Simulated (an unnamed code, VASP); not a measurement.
# BN: VASP beside the unnamed code

```
B N
1.0
     0.00000    3.13194    2.27681
     1.26824    0.00000    2.27681
     1.26824    3.13194    0.00000
B N
1 1
Cartesian
  1.2682 3.1319 -0.0022
  1.2682 3.1319 3.0381
```

Change from the starting cell: strain +e along x and -e along y +0.0367, strain +e along z and -e/2 along x and y +0.0500.

Alike in both runs: functional PBE; dispersion D3(BJ); k mesh 12 × 12 × 12; occupations gaussian, width 0.05 eV; no spin polarisation.

The unnamed code relaxed the structure, and its values are those at the end. VASP's run is a single point on that final structure, the one shown.

|  | VASP | unnamed code |
| --- | --- | --- |
| version | VASP 6.6.1 | unnamed code |
| potentials or method | VASP PAW PBE potentials, release 64 (B, N) | scalar-relativistic, plane waves, PAW |
| plane-wave cutoff (eV) | 600 | 520 |
| valence electrons in the cell | 8 | 8 |

VASP gave:

| Quantity | Value |
| --- | --- |
| gap on the k mesh at the Fermi level (eV) | 2.92 |
| least direct gap on the mesh (eV) | 4.33 |
| pressure (GPa) | -19.1 |
| rms of the force components (eV/Å) | 0.003 |

Question: Estimate the unnamed code's values.

Answer: gap on the k mesh at the Fermi level (eV): 2.92; least direct gap on the mesh (eV): 4.33; pressure (GPa): -19.2; rms of the force components (eV/Å): 0.000.

The unnamed code's warnings: stress scf threshold loose.

Time and hardware:

- unnamed code: 9.6 s of wall time on 1 thread of an AMD EPYC 9R45 (Zen 5), started by `dft run input.yaml --threads 1 --pin off --max-ram 2048MiB --backend cpu --events-out ev --progress --plain --runs-dir out`.

Each run was timed once on a shared host, so it is rough. The unnamed code's time covers its whole relaxation, of 4 steps. The unnamed code was a development build. These times show the scale of the cost.
